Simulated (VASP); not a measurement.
# SrSnTe2 (P4/nmm) in VASP: single point with PBE

Aim: the single point of SrSnTe2 with PBE.

All numbers are computed with VASP 6.6.1; they aren't measurements. Logs are shortened: lines on timing, memory, paths and dates and some standing lists are left out, and cuts for length are marked.

### Step 1. The cell of the first run

Symmetry: P4/nmm, No. 129, tetragonal system. The conventional cell has a = 4.751 Å, b = 4.751 Å, c = 13.014 Å, α = 90.00°, β = 90.00°, γ = 90.00°. Within 4.1 Å of Sn (site symmetry 4mm) lie 6 Te at 3.15 to 3.36 Å. Te (site symmetry 4mm) has 5 Sn at 3.15 to 3.36 Å and 1 Sr at 3.30 Å within 4.1 Å. Within 4.3 Å of Te (site symmetry 4mm) lie 1 Sn at 3.24 Å and 5 Sr at 3.33 to 3.36 Å. Sr (site symmetry 4mm) has 6 Te at 3.30 to 3.36 Å within 4.3 Å.

### Step 2. Single point, PBE

The input, INCAR:

```
SYSTEM = SrSnTe2
  PREC = Accurate
  ENCUT = 400
  EDIFF = 1E-6
  ISMEAR = 0
  SIGMA = 0.03
  LREAL = .False.
  LASPH = .True.
  NELM = 120
  ALGO = Normal
  ISIF = 2
  LWAVE = .False.
  LCHARG = .True.
  GGA = PE
  LELF = .True.
  LVHAR = .True.
  NBANDS = 46
  GGA_COMPAT = .False.
```

The input, KPOINTS:

```
regular mesh
0
Gamma
  6 6 2
  0 0 0
```

The input, POSCAR:

```
SrSnTe2
1.0
    4.7512551661      0.0000000000      0.0000000000
    0.0000000000      4.7512551661      0.0000000000
    0.0000000000      0.0000000000     13.0136076390
Sn Te Sr
2 4 2
Direct
    0.0000000000      0.0000000000      0.0002148479
    0.5000000000      0.5000000000      0.2452176996
    0.5000000000      0.5000000000      0.0030787591
    0.0000000000      0.0000000000      0.2423537885
    0.5000000000      0.5000000000      0.4940504655
    0.0000000000      0.0000000000      0.7513820820
    0.0000000000      0.0000000000      0.4956464455
    0.5000000000      0.5000000000      0.7497861021
```

Potentials or basis: VASP PAW PBE potentials, release 64 (Sn_d, Te, Sr_sv).

The run is started by

```sh
$ cat potpaw_PBE.64/Sn_d/POTCAR potpaw_PBE.64/Te/POTCAR potpaw_PBE.64/Sr_sv/POTCAR > POTCAR
$ mpirun -np 1 vasp_std > vasp.out
```

OUTCAR:

```text
SYSTEM = SrSnTe2
   PREC = Accurate
   ENCUT = 400
   EDIFF = 1E-6
   ISMEAR = 0
   LREAL = .False.
   LASPH = .True.
   NELM = 120
   ISIF = 2
   GGA = PE

 ion  position               nearest neighbor table
   1  0.000  0.000  0.000-   4 3.15   6 3.24   3 3.36   3 3.36   3 3.36   3 3.36
   2  0.500  0.500  0.245-   3 3.15   5 3.24   4 3.36   4 3.36   4 3.36   4 3.36
   3  0.500  0.500  0.003-   2 3.15   8 3.30   1 3.36   1 3.36   1 3.36   1 3.36
   4  0.000  0.000  0.242-   1 3.15   7 3.30   2 3.36   2 3.36   2 3.36   2 3.36
   5  0.500  0.500  0.494-   2 3.24   8 3.33   7 3.36   7 3.36   7 3.36   7 3.36
   6  0.000  0.000  0.751-   1 3.24   7 3.33   8 3.36   8 3.36   8 3.36   8 3.36
   7  0.000  0.000  0.496-   4 3.30   6 3.33   5 3.36   5 3.36   5 3.36   5 3.36   8 4.71   8 4.71
                             8 4.71   8 4.71
   8  0.500  0.500  0.750-   3 3.30   5 3.33   6 3.36   6 3.36   6 3.36   6 3.36   7 4.71   7 4.71
                             7 4.71   7 4.71

  LATTYP: Found a simple tetragonal cell.
 ALAT       =     4.7512551661
 C/A-ratio  =     2.7389831074

  Lattice vectors:

 A1 = (   4.7512551661,   0.0000000000,   0.0000000000)
 A2 = (   0.0000000000,   4.7512551661,   0.0000000000)
 A3 = (   0.0000000000,   0.0000000000,  13.0136076390)

Analysis of symmetry for initial positions (statically):
=====================================================================
 Subroutine PRICEL returns:
 Original cell was already a primitive cell.

 Routine SETGRP: Setting up the symmetry group for a
 simple tetragonal supercell.

 Subroutine GETGRP returns: Found 16 space group operations
 (whereof  8 operations were pure point group operations)
 out of a pool of 16 trial point group operations.

The static configuration has the point symmetry C_4v.
 The point group associated with its full space group is D_4h.

Analysis of symmetry for dynamics (positions and initial velocities):
=====================================================================
 Subroutine PRICEL returns:
 Original cell was already a primitive cell.

 Routine SETGRP: Setting up the symmetry group for a
 simple tetragonal supercell.

 Subroutine GETGRP returns: Found 16 space group operations
 (whereof  8 operations were pure point group operations)
 out of a pool of 16 trial point group operations.

The dynamic configuration has the point symmetry C_4v.
 The point group associated with its full space group is D_4h.

 Subroutine INISYM returns: Found 16 space group operations
 (whereof  8 operations are pure point group operations),
 and found     1 'primitive' translations

----------------------------------------------------------------------------------------

                                     Primitive cell

  volume of cell :     293.7747

  direct lattice vectors                    reciprocal lattice vectors
     4.751255166  0.000000000  0.000000000     0.210470700  0.000000000  0.000000000
     0.000000000  4.751255166  0.000000000     0.000000000  0.210470700  0.000000000
     0.000000000  0.000000000 13.013607639     0.000000000  0.000000000  0.076842643

  length of vectors
     4.751255166  4.751255166 13.013607639     0.210470700  0.210470700  0.076842643

  position of ions in fractional coordinates (direct lattice)
     0.000000000  0.000000000  0.000214848
     0.500000000  0.500000000  0.245217700
     0.500000000  0.500000000  0.003078759
     0.000000000  0.000000000  0.242353788
     0.500000000  0.500000000  0.494050466
     0.000000000  0.000000000  0.751382082
     0.000000000  0.000000000  0.495646446
     0.500000000  0.500000000  0.749786102

  ion indices of the primitive-cell ions
   primitive index   ion index
                 1           1
                 2           2
                 3           3
                 4           4
                 5           5
                 6           6
                 7           7
                 8           8

----------------------------------------------------------------------------------------

 KPOINTS: regular mesh

Automatic generation of k-mesh.
 Grid dimensions read from file:
 generate k-points for:    6    6    2

 Generating k-lattice:

  Cartesian coordinates                     Fractional coordinates (reciprocal lattice)
     0.035078450  0.000000000  0.000000000     0.166666667  0.000000000  0.000000000
     0.000000000  0.035078450  0.000000000     0.000000000  0.166666667  0.000000000
     0.000000000  0.000000000  0.038421321     0.000000000  0.000000000  0.500000000

  Length of vectors
     0.035078450  0.035078450  0.038421321

  Shift w.r.t. Gamma in fractional coordinates (k-lattice)
     0.000000000  0.000000000  0.000000000

 Subroutine IBZKPT returns following result:
 ===========================================

 Found     20 irreducible k-points:

 Following reciprocal coordinates:
            Coordinates               Weight
  0.000000  0.000000  0.000000      1.000000
  0.166667  0.000000  0.000000      4.000000
  0.333333  0.000000  0.000000      4.000000
  0.500000  0.000000  0.000000      2.000000
  0.166667  0.166667  0.000000      4.000000
  0.333333  0.166667  0.000000      8.000000
[... 12 lines left out ...]
  0.500000  0.333333  0.500000      4.000000
  0.500000  0.500000  0.500000      1.000000
   k-points           NKPTS =     20   k-points in BZ     NKDIM =     20   number of bands    NBANDS=     46
   number of dos      NEDOS =    301   number of ions     NIONS =      8
   total plane-waves  NPLWV =  92160
   dimension x,y,z NGX =    32 NGY =   32 NGZ =   90
   dimension x,y,z NGXF=    64 NGYF=   64 NGZF=  180
   ions per type =               2   4   2
   NGX,Y,Z   is equivalent  to a cutoff of  11.20, 11.20, 11.50 a.u.
   NGXF,Y,Z  is equivalent  to a cutoff of  22.39, 22.39, 22.99 a.u.
 SYSTEM =  SrSnTe2
   PREC   = accura    normal or accurate (medium, high low for compatibility)
   ISTART =      0    job   : 0-new  1-cont  2-samecut
   ICHARG =      2    charge: 1-file 2-atom 10-const
   ISPIN  =      1    spin polarized calculation?
   LNONCOLLINEAR =      F non collinear calculations
   LSORBIT =      F    spin-orbit coupling
   LASPH  =      T    aspherical Exc in radial PAW
   ENCUT  =  400.0 eV  29.40 Ry    5.42 a.u.   7.75  7.75 21.22*2*pi/ulx,y,z
   NELM   =    120;   NELMIN=  2; NELMDL= -5     # of ELM steps
   EDIFF  = 0.1E-05   stopping-criterion for ELM
   LREAL  =      F    real-space projection
   EDIFFG = 0.1E-04   stopping-criterion for IOM
   NSW    =      0    number of steps for IOM
   IBRION =     -1    ionic relax: 0-MD 1-quasi-New 2-CG
   NFREE  =      0    steps in history (QN), initial steepest desc. (CG)
   ISIF   =      2    stress and relaxation
   ISYM   =      2    0-nonsym 1-usesym 2-fastsym
   POTIM  = 0.5000    time-step for ionic-motion
   TEBEG  =    0.0;   TEEND  =   0.0 temperature during run
   PSTRESS=    0.0 pullay stress
   NELECT =      72.0000    total number of electrons
   NUPDOWN=      -1.0000    fix difference up-down
   EMIN   =  10.00;   EMAX   =-10.00  energy-range for DOS
   EFERMI =   0.00;   METHOD = LEGACY
   ISMEAR =     0;   SIGMA  =   0.03  broadening in eV -4-tet -1-fermi 0-gaus
   EFERMI_NEDOS =   21; number of points for ismear=-14 and -15
   IALGO  =     38    algorithm
   IMIX   =      4    mixing-type and parameters
     AMIX     =   0.40;   BMIX     =  1.00
     AMIX_MAG =   1.60;   BMIX_MAG =  1.00
  volume/ion in A,a.u.               =      36.72       247.81
  Fermi-wavevector in a.u.,A,eV,Ry     =   1.024505  1.936034 14.280825  1.049611
  Thomas-Fermi vector in A             =   2.158296
   LORBIT       =      0    0 simple, 1 ext, 2 COOP (PROOUT), +10 PAW based schemes
   GGA     = PE    functional components
   LHFCALC =     F    Hartree Fock is set to
   AEXX    =    0.0000 exact exchange contribution
   IVDW    =     0    specifies the selected vdW correction
   LEPSILON=     F    determine dielectric tensor
   LRPA    =     F    only Hartree local field effects (RPA)
 non-spin polarized calculation
 Gauss-broadening in eV      SIGMA  =   0.03
  energy-cutoff  :      400.00
  volume of cell :      293.77
 maximum number of plane-waves:      5368
 NGX is ok and might be reduce to    32
   NGX = 15   NGY = 15   NGZ = 43

 number of electron      71.9999970 magnetization

 Free energy of the ion-electron system (eV)
  ---------------------------------------------------
  ext. energy  EPLUGINS =         0.00000000
  ---------------------------------------------------
  free energy    TOTEN  =       -31.33955274 eV

  energy without entropy =      -31.33955274  energy(sigma->0) =      -31.33955274

 E-fermi :   4.0075     XC(G=0):  -8.6618

 val. band max:        3.7975880083   @ k =   0.1667   0.1667   0.5000
 cond. band min:       4.9457886001   @ k =   0.5000   0.0000   0.5000
 fundamental gap:      1.1482005918
 Fermi energy:         4.0075228659

 k-point     1 :       0.0000    0.0000    0.0000
  band No.  band energies     occupation
      1     -31.1857      2.00000
      2     -31.1829      2.00000
      3     -17.4108      2.00000
      4     -17.4097      2.00000
      5     -17.4072      2.00000
      6     -17.4056      2.00000
[... 38 lines left out ...]
     45       7.5524      0.00000
     46       7.5742      0.00000

 k-point     2 :       0.1667    0.0000    0.0000
  band No.  band energies     occupation
      1     -31.1852      2.00000
      2     -31.1828      2.00000
      3     -17.4101      2.00000
      4     -17.4091      2.00000
      5     -17.4077      2.00000
      6     -17.4063      2.00000
[... 38 lines left out ...]
     45       7.4948      0.00000
     46       7.5378      0.00000

 k-point     3 :       0.3333    0.0000    0.0000
  band No.  band energies     occupation
      1     -31.1841      2.00000
      2     -31.1827      2.00000
      3     -17.4088      2.00000
      4     -17.4085      2.00000
      5     -17.4082      2.00000
      6     -17.4078      2.00000
[... 822 lines left out ...]
     45       8.4662      0.00000
     46       8.4957      0.00000

 k-point    20 :       0.5000    0.5000    0.5000
  band No.  band energies     occupation
      1     -31.1818      2.00000
      2     -31.1818      2.00000
      3     -17.4117      2.00000
      4     -17.4117      2.00000
      5     -17.4050      2.00000
      6     -17.4050      2.00000
[... 38 lines left out ...]
     45       8.5136      0.00000
     46       8.5136      0.00000

------------------------ aborting loop because EDIFF is reached ----------------------------------------

  FORCE on cell =-STRESS in cart. coord.  units (eV):
  Direction    XX          YY          ZZ          XY          YZ          ZX
  --------------------------------------------------------------------------------------
  -------------------------------------------------------------------------------------
  Total       -3.4853725     -3.4853725      2.2834740      0.0000000      0.0000000      0.0000000
  in kB      -19.0083915    -19.0083915     12.4535234      0.0000000      0.0000000      0.0000000
  external PRESSURE =      -8.5210865 kB  Pullay stress =       0.0000000 kB

 VOLUME and BASIS-vectors are now :
 -----------------------------------------------------------------------------
  energy-cutoff  :      400.00
  volume of cell :      293.77
      direct lattice vectors                 reciprocal lattice vectors
     4.751255166  0.000000000  0.000000000     0.210470700  0.000000000  0.000000000
     0.000000000  4.751255166  0.000000000     0.000000000  0.210470700  0.000000000
     0.000000000  0.000000000 13.013607639     0.000000000  0.000000000  0.076842643

 POSITION                                       TOTAL-FORCE (eV/Angst)
 -----------------------------------------------------------------------------------
      0.00000      0.00000      0.00280        -0.000000      0.000000     -0.001597
      2.37563      2.37563      3.19117         0.000000     -0.000000      0.001597
      2.37563      2.37563      0.04007        -0.000000      0.000000      0.005724
      0.00000      0.00000      3.15390        -0.000000     -0.000000     -0.005724
      2.37563      2.37563      6.42938        -0.000000     -0.000000     -0.006141
      0.00000      0.00000      9.77819        -0.000000      0.000000      0.006141
      0.00000      0.00000      6.45015        -0.000000      0.000000      0.000717
      2.37563      2.37563      9.75742         0.000000      0.000000     -0.000717
 -----------------------------------------------------------------------------------
    total drift:                                0.000000     -0.000000      0.000219

  FREE ENERGIE OF THE ION-ELECTRON SYSTEM (eV)
  ---------------------------------------------------
  free  energy   TOTEN  =       -31.3395527387 eV

  energy  without entropy=      -31.3395527387  energy(sigma->0) =      -31.33955274
```

It took 4.2 min on 1 thread of Intel Xeon (Emerald Rapids), shared host; peak memory 0.38 GiB.

What came out:

* Free energy: -31.3396 eV
* Pressure: -0.9 GPa
* Largest force: 0.006 eV/Å
* Band gap on the k mesh: 1.15 eV (least direct gap 1.15 eV)

Forces on the atoms (eV/Å):
```
Sn   0.000  0.000 -0.002
Sn   0.000  0.000  0.002
Te   0.000  0.000  0.006
Te   0.000  0.000 -0.006
Te   0.000  0.000 -0.006
Te   0.000  0.000  0.006
Sr   0.000  0.000  0.001
Sr   0.000  0.000 -0.001
```

Levels at points of the mesh, in eV from the valence-band top:
```tsv
k point	band 34	band 35	band 36	band 37	band 38	band 39
(0.00, 0.00, 0.00)	-0.76	-0.38	-0.38	1.74	2.48	3.01
(0.50, 0.00, 0.00)	-0.87	-0.10	-0.10	1.17	1.17	1.42
(0.50, 0.50, 0.00)	-1.21	-0.92	-0.92	2.07	2.07	3.40
(0.00, 0.00, 0.50)	-0.47	-0.47	-0.09	1.74	2.04	2.44
(0.50, 0.00, 0.50)	-0.86	-0.01	-0.01	1.15	1.15	1.40
(0.50, 0.50, 0.50)	-1.33	-0.42	-0.42	2.38	2.38	2.64
```

Caveat: spin-orbit coupling is left out, which moves the levels of the heavy elements. A k mesh can miss the band edges.
